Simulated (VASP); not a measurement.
# Cr (Fm-3m) in VASP: notebook

Cr is run at these levels: PBE; tasks: single point, relaxation of cell and atoms.

All numbers are computed with VASP 6.6.1; they aren't measurements. Logs are shortened: lines on timing, memory, paths and dates and some standing lists are left out, and cuts for length are marked.

## 1. The cell of the first run

The structure is cubic, space group Fm-3m (No. 225). The conventional cell has a = 3.764 Å, b = 3.764 Å, c = 3.764 Å, α = 90.00°, β = 90.00°, γ = 90.00°. Cr (site symmetry m-3m) has 12 Cr at 2.66 Å within 3.5 Å.

## 2. Single point, PBE (volume scaled by 1.12)

INCAR

```
SYSTEM = Cr
  ALGO = Normal
  EDIFF = 1E-7
  ENCUT = 520
  GGA = PE
  ISIF = 2
  ISMEAR = -1
  LASPH = .True.
  LCHARG = .True.
  LELF = .True.
  LREAL = .False.
  LVHAR = .True.
  LWAVE = .False.
  NBANDS = 12
  NELM = 80
  PREC = Accurate
  SIGMA = 0.1
```

KPOINTS

```
k-points
0
Gamma
  17 17 17
  0 0 0
```

POSCAR

```
Cr
1.0
    0.0000000000      1.8820101779      1.8820101779
    1.8820101779      0.0000000000      1.8820101779
    1.8820101779      1.8820101779      0.0000000000
Cr
1
Direct
    0.0000000000      0.0000000000      0.0000000000
```

Potentials or basis: VASP PAW PBE potentials, release 64 (Cr_pv).

Command:

```sh
cat potpaw_PBE.64/Cr_pv/POTCAR > POTCAR
mpirun -np 1 vasp_std > vasp.out
```

OUTCAR:

```text
SYSTEM = Cr
   EDIFF = 1E-7
   ENCUT = 520
   GGA = PE
   ISIF = 2
   ISMEAR = -1
   LASPH = .True.
   LREAL = .False.
   NELM = 80
   PREC = Accurate

 ion  position               nearest neighbor table
   1  0.000  0.000  0.000-

  LATTYP: Found a face centered cubic cell.
 ALAT       =     3.7640203558

  Lattice vectors:

 A1 = (   0.0000000000,   1.8820101779,   1.8820101779)
 A2 = (   1.8820101779,   0.0000000000,   1.8820101779)
 A3 = (   1.8820101779,   1.8820101779,   0.0000000000)

Analysis of symmetry for initial positions (statically):
=====================================================================
 Subroutine PRICEL returns:
 Original cell was already a primitive cell.

 Routine SETGRP: Setting up the symmetry group for a
 face centered cubic supercell.

 Subroutine GETGRP returns: Found 48 space group operations
[... 9 lines left out ...]

 Routine SETGRP: Setting up the symmetry group for a
 face centered cubic supercell.

 Subroutine GETGRP returns: Found 48 space group operations
[... 11 lines left out ...]
                                     Primitive cell

  volume of cell :      13.3320

  direct lattice vectors                    reciprocal lattice vectors
     0.000000000  1.882010178  1.882010178    -0.265673377  0.265673377  0.265673377
     1.882010178  0.000000000  1.882010178     0.265673377 -0.265673377  0.265673377
     1.882010178  1.882010178  0.000000000     0.265673377  0.265673377 -0.265673377

  length of vectors
     2.661564318  2.661564318  2.661564318     0.460159788  0.460159788  0.460159788

  position of ions in fractional coordinates (direct lattice)
     0.000000000  0.000000000  0.000000000

  ion indices of the primitive-cell ions
   primitive index   ion index
                 1           1

----------------------------------------------------------------------------------------

 KPOINTS: k-points

Automatic generation of k-mesh.
 Grid dimensions read from file:
 generate k-points for:   17   17   17

 Generating k-lattice:

  Cartesian coordinates                     Fractional coordinates (reciprocal lattice)
    -0.015627846  0.015627846  0.015627846     0.058823529  0.000000000  0.000000000
     0.015627846 -0.015627846  0.015627846     0.000000000  0.058823529  0.000000000
     0.015627846  0.015627846 -0.015627846     0.000000000  0.000000000  0.058823529

  Length of vectors
     0.027068223  0.027068223  0.027068223

  Shift w.r.t. Gamma in fractional coordinates (k-lattice)
     0.000000000  0.000000000  0.000000000

 Subroutine IBZKPT returns following result:
 ===========================================

 Found    165 irreducible k-points:

 Following reciprocal coordinates:
            Coordinates               Weight
  0.000000  0.000000  0.000000      1.000000
  0.058824  0.000000  0.000000      8.000000
  0.117647  0.000000  0.000000      8.000000
  0.176471  0.000000  0.000000      8.000000
  0.235294  0.000000  0.000000      8.000000
  0.294118  0.000000  0.000000      8.000000
[... 16 lines left out ...]
 -0.176471  0.058824  0.000000     24.000000
 -0.117647  0.058824  0.000000     24.000000
 [... further k-points ...]
   k-points           NKPTS =    165   k-points in BZ     NKDIM =    165   number of bands    NBANDS=     12
   number of dos      NEDOS =    301   number of ions     NIONS =      1
   total plane-waves  NPLWV =   8000
   dimension x,y,z NGX =    20 NGY =   20 NGZ =   20
   dimension x,y,z NGXF=    40 NGYF=   40 NGZF=   40
   ions per type =               1
   NGX,Y,Z   is equivalent  to a cutoff of  12.49, 12.49, 12.49 a.u.
   NGXF,Y,Z  is equivalent  to a cutoff of  24.98, 24.98, 24.98 a.u.
 SYSTEM =  Cr
   PREC   = accura    normal or accurate (medium, high low for compatibility)
   ISTART =      0    job   : 0-new  1-cont  2-samecut
   ICHARG =      2    charge: 1-file 2-atom 10-const
   ISPIN  =      1    spin polarized calculation?
   LNONCOLLINEAR =      F non collinear calculations
   LSORBIT =      F    spin-orbit coupling
   LASPH  =      T    aspherical Exc in radial PAW
   ENCUT  =  520.0 eV  38.22 Ry    6.18 a.u.   4.95  4.95  4.95*2*pi/ulx,y,z
   NELM   =     80;   NELMIN=  2; NELMDL= -5     # of ELM steps
   EDIFF  = 0.1E-06   stopping-criterion for ELM
   LREAL  =      F    real-space projection
   EDIFFG = 0.1E-05   stopping-criterion for IOM
   NSW    =      0    number of steps for IOM
   IBRION =     -1    ionic relax: 0-MD 1-quasi-New 2-CG
   NFREE  =      0    steps in history (QN), initial steepest desc. (CG)
   ISIF   =      2    stress and relaxation
   ISYM   =      2    0-nonsym 1-usesym 2-fastsym
   POTIM  = 0.5000    time-step for ionic-motion
   TEBEG  =    0.0;   TEEND  =   0.0 temperature during run
   PSTRESS=    0.0 pullay stress
   NELECT =      12.0000    total number of electrons
   NUPDOWN=      -1.0000    fix difference up-down
   EMIN   =  10.00;   EMAX   =-10.00  energy-range for DOS
   EFERMI =   0.00;   METHOD = LEGACY
   ISMEAR =    -1;   SIGMA  =   0.10  broadening in eV -4-tet -1-fermi 0-gaus
   EFERMI_NEDOS =   21; number of points for ismear=-14 and -15
   IALGO  =     38    algorithm
   IMIX   =      4    mixing-type and parameters
     AMIX     =   0.40;   BMIX     =  1.00
     AMIX_MAG =   1.60;   BMIX_MAG =  1.00
  volume/ion in A,a.u.               =      13.33        89.97
  Fermi-wavevector in a.u.,A,eV,Ry     =   1.580653  2.987002 33.993677  2.498465
  Thomas-Fermi vector in A             =   2.680848
   LORBIT       =      0    0 simple, 1 ext, 2 COOP (PROOUT), +10 PAW based schemes
   GGA     = PE    functional components
   LHFCALC =     F    Hartree Fock is set to
   AEXX    =    0.0000 exact exchange contribution
   IVDW    =     0    specifies the selected vdW correction
   LEPSILON=     F    determine dielectric tensor
   LRPA    =     F    only Hartree local field effects (RPA)
 non-spin polarized calculation
  energy-cutoff  :      520.00
  volume of cell :       13.33
 maximum number of plane-waves:       369
   NGX =  9   NGY =  9   NGZ =  9

 number of electron      12.0000007 magnetization

 Free energy of the ion-electron system (eV)
  ---------------------------------------------------
  ext. energy  EPLUGINS =         0.00000000
  ---------------------------------------------------
  free energy    TOTEN  =        -9.04615631 eV

  energy without entropy =       -8.97890541  energy(sigma->0) =       -9.01253086

 E-fermi :   8.8548     XC(G=0): -12.8494

 val. band max:        8.8442289729   @ k =  -0.4706   0.3529   0.0588
 cond. band min:       8.8634800265   @ k =  -0.4118   0.0588   0.0000
 fundamental gap:      0.0192510536
 Fermi energy:         8.8547950710

 k-point     1 :       0.0000    0.0000    0.0000
  band No.  band energies     occupation
      1     -33.7144      2.00000
      2     -33.7144      2.00000
      3     -33.7144      2.00000
      4       1.7453      2.00000
      5       8.4884      1.95003
      6       8.4884      1.95003
      7       8.4884      1.95003
      8       9.9752      0.00003
      9       9.9752      0.00003
     10      16.2504      0.00000
     11      27.8889      0.00000
     12      32.7970      0.00000

 k-point     2 :       0.0588    0.0000    0.0000
  band No.  band energies     occupation
      1     -33.7343      2.00000
      2     -33.7170      2.00000
      3     -33.7170      2.00000
      4       1.8724      2.00000
      5       8.4321      1.97121
      6       8.5283      1.92639
      7       8.5283      1.92639
      8       9.9538      0.00003
      9       9.9538      0.00003
     10      16.2504      0.00000
     11      27.8862      0.00000
     12      31.5946      0.00000

 k-point     3 :       0.1176    0.0000    0.0000
  band No.  band energies     occupation
      1     -33.7913      2.00000
      2     -33.7244      2.00000
      3     -33.7244      2.00000
      4       2.2445      2.00000
      5       8.2813      1.99356
      6       8.6299      1.80906
      7       8.6299      1.80906
      8       9.9097      0.00005
      9       9.9097      0.00005
     10      16.2503      0.00000
     11      27.5637      0.00000
     12      29.8079      0.00000

 k-point     4 :       0.1765    0.0000    0.0000
  band No.  band energies     occupation
      1     -33.8771      2.00000
      2     -33.7356      2.00000
      3     -33.7356      2.00000
      4       2.8307      2.00000
      5       8.0863      1.99908
      6       8.7327      1.54463
      7       8.7327      1.54462
      8       9.9067      0.00005
      9       9.9067      0.00005
     10      16.2501      0.00000
     11      26.0567      0.00000
     12      29.0011      0.00000

 k-point     5 :       0.2353    0.0000    0.0000
  band No.  band energies     occupation
      1     -33.9794      2.00000
      2     -33.7491      2.00000
      3     -33.7491      2.00000
      4       3.5674      2.00000
      5       7.9283      1.99981
      6       8.7527      1.47021
      7       8.7527      1.47020
      8      10.0278      0.00002
      9      10.0278      0.00002
     10      16.2498      0.00000
     11      23.9302      0.00000
     12      28.5928      0.00000
[... 228 lines left out ...]
      1     -34.1154      2.00000
      2     -33.7884      2.00000
      3     -33.7622      2.00000
      4       4.6568      2.00000
      5       7.9050      1.99985
      6       8.5904      1.86729
      7       8.6931      1.66872
      8      10.1763      0.00000
      9      10.6700      0.00000
     10      16.2486      0.00000
     11      21.1501      0.00000
     12      27.5540      0.00000

 k-point    22 :      -0.2353    0.0588    0.0000
  band No.  band energies     occupation
      1     -34.0161      2.00000
      2     -33.7745      2.00000
      3     -33.7478      2.00000
      4       3.9253      2.00000
      5       7.8391      1.99992
      6       8.7070      1.62860
      7       8.8008      1.26354
      8       9.8785      0.00007
      9      10.3621      0.00000
     10      16.2495      0.00000
     11      23.2745      0.00000
     12      27.9880      0.00000

 k-point    23 :      -0.1765    0.0588    0.0000
  band No.  band energies     occupation
      1     -33.9148      2.00000
      2     -33.7587      2.00000
      3     -33.7344      2.00000
      4       3.1661      2.00000
      5       7.9651      1.99973
      6       8.7559      1.45766
      7       8.8136      1.20288
      8       9.7256      0.00033
      9      10.1340      0.00001
     10      16.2500      0.00000
     11      25.4449      0.00000
     12      28.3816      0.00000

 k-point    24 :      -0.1176    0.0588    0.0000
  band No.  band energies     occupation
      1     -33.8258      2.00000
      2     -33.7431      2.00000
      3     -33.7240      2.00000
      4       2.5254      2.00000
      5       8.1580      1.99812
      6       8.7072      1.62798
      7       8.7074      1.62733
      8       9.7542      0.00025
      9      10.0235      0.00002
     10      16.2503      0.00000
     11      27.2593      0.00000
     12      28.9797      0.00000

 [... further k-points ...]
[... 5 lines left out ...]
  --------------------------------------------------------------------------------------
  -------------------------------------------------------------------------------------
  Total       -1.7776956     -1.7776956     -1.7776956      0.0000000     -0.0000000      0.0000000
  in kB     -213.6348381   -213.6348381   -213.6348381      0.0000000     -0.0000000      0.0000000
  external PRESSURE =    -213.6348381 kB  Pullay stress =       0.0000000 kB

 VOLUME and BASIS-vectors are now :
 -----------------------------------------------------------------------------
  energy-cutoff  :      520.00
  volume of cell :       13.33
      direct lattice vectors                 reciprocal lattice vectors
     0.000000000  1.882010178  1.882010178    -0.265673377  0.265673377  0.265673377
     1.882010178  0.000000000  1.882010178     0.265673377 -0.265673377  0.265673377
     1.882010178  1.882010178  0.000000000     0.265673377  0.265673377 -0.265673377

 POSITION                                       TOTAL-FORCE (eV/Angst)
 -----------------------------------------------------------------------------------
      0.00000      0.00000      0.00000         0.000000      0.000000      0.000000
 -----------------------------------------------------------------------------------
    total drift:                                0.000000      0.000000      0.000000

  FREE ENERGIE OF THE ION-ELECTRON SYSTEM (eV)
  ---------------------------------------------------
  free  energy   TOTEN  =        -9.0461563061 eV

  energy  without entropy=       -8.9789054093  energy(sigma->0) =       -9.01253086
```

It took 16 s on 1 thread of Intel Xeon 6975P-C, shared host; peak memory 0.14 GiB.

What came out:

| Property | Result |
| --- | --- |
| Free energy | -9.0462 eV |
| Pressure | -21.4 GPa |
| Band gap on the k mesh | zero (band 6 reaches 10.95 eV, above the bottom of band 7 at 8.49 eV) |

Levels at points of the mesh, in eV from the Fermi level:
| k point | band 3 | band 4 | band 5 | band 6 | band 7 | band 8 | band 9 | band 10 |
| --- | --- | --- | --- | --- | --- | --- | --- | --- |
| (0.00, 0.00, 0.00) | -42.57 | -7.11 | -0.37 | -0.37 | -0.37 | 1.12 | 1.12 | 7.40 |

Caveat: the cell differs from its parent crystal (volume scaled by 1.12); the run has no spin polarisation. Spin polarisation is off, so any magnetic state and its effect on volume and gap are missing.

## 3. Relaxation of cell and atoms, PBE

This run uses another cell than the first one, of 11.99 Å³/atom, 0.900 times its volume.

INCAR

```
ALGO     = Normal         # electronic algorithm
EDIFF    = 1E-6           # SCF threshold, eV
EDIFFG   = -0.01          # ionic threshold
ENCUT    = 600            # plane-wave cutoff, eV
GGA      = PE             # functional
IBRION   = 2              # ionic algorithm
ISIF     = 3              # what is computed and relaxed
ISMEAR   = -1             # smearing method
LASPH    = True           # aspherical terms in the spheres
LCHARG   = False          # write CHGCAR
LREAL    = False          # projectors in reciprocal space
LWAVE    = False          # write WAVECAR
NELM     = 80             # most SCF steps
NSW      = 80             # ionic steps
PREC     = Accurate       # precision mode
SIGMA    = 0.1            # smearing width, eV
```

KPOINTS

```
k-points
0
Gamma
  15 15 15
```

POSCAR

```
Cr
1.0
    0.0000000000      1.8167431579      1.8167431579
    1.8167431579      0.0000000000      1.8167431579
    1.8167431579      1.8167431579      0.0000000000
Cr
1
Direct
    0.0000000000      0.0000000000      0.0000000000
```

Potentials or basis: VASP PAW PBE potentials, release 64 (Cr_pv).

Command:

```sh
cat potpaw_PBE.64/Cr_pv/POTCAR > POTCAR
mpirun -np 1 vasp_std > vasp.out
```

OUTCAR:

```text
EDIFF = 1E-6
   EDIFFG = -0.01
   ENCUT = 600
   GGA = PE
   IBRION = 2
   ISIF = 3
   ISMEAR = -1
   LASPH = True
   LREAL = False
   NELM = 80
   NSW = 80
   PREC = Accurate

 ion  position               nearest neighbor table
   1  0.000  0.000  0.000-

  LATTYP: Found a face centered cubic cell.
 ALAT       =     3.6334863158

  Lattice vectors:

 A1 = (   0.0000000000,   1.8167431579,   1.8167431579)
 A2 = (   1.8167431579,   0.0000000000,   1.8167431579)
 A3 = (   1.8167431579,   1.8167431579,   0.0000000000)

Analysis of symmetry for initial positions (statically):
=====================================================================
 Subroutine PRICEL returns:
 Original cell was already a primitive cell.

[... 256 lines left out ...]
  band No.  band energies     occupation
      1     -32.0353      2.00000
      2     -32.0353      2.00000
      3     -32.0353      2.00000
      4       2.8309      2.00000
      5       9.9060      1.97574
      6       9.9060      1.97574
      7       9.9060      1.97574
      8      11.6631      0.00000
      9      11.6631      0.00000
     10      17.8551      0.00000
[... 287 lines left out ...]
 k-point    24 :       0.2000    0.1333    0.0000
  band No.  band energies     occupation
      1     -32.2754      2.00000
      2     -32.1098      2.00000
      3     -32.1030      2.00000
      4       4.3380      2.00000
      5       9.0856      1.99999
      6      10.4221      0.63677
      7      10.4948      0.36849
      8      11.0358      0.00202
      9      11.9441      0.00000
     10      17.8548      0.00000

 [... further k-points ...]

------------------------ aborting loop because EDIFF is reached ----------------------------------------

  FORCE on cell =-STRESS in cart. coord.  units (eV):
  Direction    XX          YY          ZZ          XY          YZ          ZX
  --------------------------------------------------------------------------------------
  -------------------------------------------------------------------------------------
  Total       -0.0005480     -0.0005480     -0.0005480     -0.0000000     -0.0000000     -0.0000000
  in kB       -0.0739067     -0.0739067     -0.0739067     -0.0000000     -0.0000000     -0.0000000
  external PRESSURE =      -0.0739067 kB  Pullay stress =       0.0000000 kB
[... 16 lines left out ...]
  FREE ENERGIE OF THE ION-ELECTRON SYSTEM (eV)
  ---------------------------------------------------
  free  energy   TOTEN  =        -9.1521582027 eV

  energy  without entropy=       -9.0930540726  energy(sigma->0) =       -9.12260614

 reached required accuracy - stopping structural energy minimisation
```

CONTCAR:

```text
Cr
   1.00000000000000
    -0.0000000000000000    1.8109854810089656    1.8109854810089656
     1.8109854810089656    0.0000000000000000    1.8109854810089656
     1.8109854810089656    1.8109854810089656   -0.0000000000000000
  Cr
     1
Direct
     0.0000000000000000    0.0000000000000000    0.0000000000000000

  0.00000000E+00  0.00000000E+00  0.00000000E+00
```

Wall time 27 s (1 thread of Intel Xeon 6975P-C, shared host); peak memory 0.16 GiB.

Results:

```
Free energy                            : -9.1522 eV
Relaxed volume                         : 11.88 Å³/atom
Relaxed cell                           : a = 2.561 Å, b = 2.561 Å, c = 2.561 Å, α = 60.00°, β = 60.00°, γ = 60.00°
Space group after relaxing (to 0.05 Å) : Fm-3m (No. 225)
Energy gained by relaxing              : 0.8 meV/atom
Ionic steps                            : 3
Pressure after relaxing                : 0.0 GPa
Band gap on the k mesh                 : zero (band 6 reaches 12.82 eV, above the bottom of band 7 at 9.91 eV)
```

Step by step:
```
step  energy change (eV)  largest force (eV/Å)  pressure (GPa)  volume (Å³)
   1              0.0000                0.0000           -2.22        11.99
   2              0.0011                0.0000            3.54        11.71
   3             -0.0008                0.0000           -0.01        11.88
```

Final structure:
```
Cr
1.0
     0.00000    1.81099    1.81099
     1.81099    0.00000    1.81099
     1.81099    1.81099    0.00000
Cr
1
Direct
  0.00000 0.00000 0.00000
```

Levels at points of the mesh, in eV from the Fermi level:
```csv
k point,band 4,band 5,band 6,band 7,band 8,band 9
"(0.00, 0.00, 0.00)",-7.52,-0.44,-0.44,-0.44,1.32,1.32
```

Caveat: the run has no spin polarisation. Spin polarisation is off, so any magnetic state and its effect on volume and gap are missing.

## 4. Single point, PBE

This run uses another cell than the first one, of 11.90 Å³/atom, 0.893 times its volume.

INCAR

```
  PREC = Accurate
  ENCUT = 520
  EDIFF = 1E-6
  ISMEAR = -1
  SIGMA = 0.1
  LREAL = F
  LASPH = T
  NELM = 80
  ALGO = Normal
  ISIF = 2
  LWAVE = F
  LCHARG = F
  GGA = PE
  NBANDS = 12
```

KPOINTS

```
regular mesh
0
Gamma
  24 24 24
```

POSCAR

```
Cr
1.0
    0.0000000000      1.8122410358      1.8122410358
    1.8122410358      0.0000000000      1.8122410358
    1.8122410358      1.8122410358      0.0000000000
Cr
1
Direct
    0.0000000000      0.0000000000      0.0000000000
```

Command:

```sh
cat potpaw_PBE.64/Cr_pv/POTCAR > POTCAR
mpirun -np 1 vasp_std > vasp.out
```

Wall time 37 s (1 thread of Intel Xeon 6975P-C, shared host); peak memory 0.17 GiB.

The run converged. Its results:

| Quantity | Value |
| --- | --- |
| Free energy | -9.1527 eV |
| Pressure | -0.5 GPa |
| Band gap on the k mesh | zero (band 6 reaches 12.80 eV, above the bottom of band 7 at 9.88 eV) |

Levels at points of the mesh, in eV from the Fermi level:
| k point | band 3 | band 4 | band 5 | band 6 | band 7 | band 8 | band 9 | band 10 |
| --- | --- | --- | --- | --- | --- | --- | --- | --- |
| (0.00, 0.00, 0.00) | -42.38 | -7.51 | -0.44 | -0.44 | -0.44 | 1.31 | 1.31 | 7.51 |
| (0.50, 0.00, 0.00) | -42.49 | -3.90 | -0.56 | -0.56 | 0.81 | 2.51 | 2.51 | 7.50 |
| (0.50, 0.50, 0.00) | -42.68 | -4.10 | -3.27 | 2.48 | 2.82 | 2.82 | 3.68 | 7.50 |

Caveat: the run has no spin polarisation.

(Continued in part 2 of 2.)
